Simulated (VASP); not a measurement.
The system is TaN.

```xyz
2
Lattice="0.0000 2.1790 2.1790 2.1790 0.0000 2.1790 2.1790 2.1790 0.0000" Properties=species:S:1:pos:R:3 pbc="T T T"
Ta    2.1790    2.1790    2.1790
N     0.0000    0.0000    0.0000
```

| Item | Value |
| --- | --- |
| Program | VASP 6.6.1 |
| Task | relaxation of cell and atoms |
| Functional | r2SCAN |
| Potentials or basis | VASP PAW PBE potentials, release 64 (Ta_sv_GW, N) |
| Cutoff | 770 eV |
| k mesh | 10 × 10 × 10 |
| Occupations | fermi-dirac, width 0.05 eV |
| Spin | no spin polarisation |
| Hubbard terms | Ta d U = 5.0 eV |

At the start: pressure 26.7 GPa; volume 10.35 Å³/atom.

Problem. Where does the relaxation end?

Solution. Over 4 steps the energy falls by 58.4 meV/atom and the volume is 11.10 Å³/atom (+7.2 %); space group Fm-3m (No. 225, to 0.1 Å) before and after.

The path:
```tsv
step	energy change (eV)	largest force (eV/Å)	pressure (GPa)	volume (Å³)
1	0.0000	0.0000	26.72	20.69
2	0.4619	0.0000	-38.50	26.30
3	-0.1164	0.0000	-1.41	22.28
4	-0.1168	0.0000	-0.13	22.19
```

Final structure:
```
Ta N
1.0
     0.00000    2.23043    2.23043
     2.23043    0.00000    2.23043
     2.23043    2.23043    0.00000
Ta N
1 1
Direct
  0.50000 0.50000 0.50000
  0.00000 0.00000 0.00000
```

Caveat: the PAW data sets were made with another functional, which shifts forces and pressure a little; U without spin polarisation on a metal has little footing.

Cost: the r2SCAN+U cell relaxation behind this (2 atoms in its input) needed 6.5 min on one MPI rank of AMD EPYC 9R45 (Zen 5). Command: `mpirun -np 1 vasp_std > vasp.out`. The host was shared with other jobs.
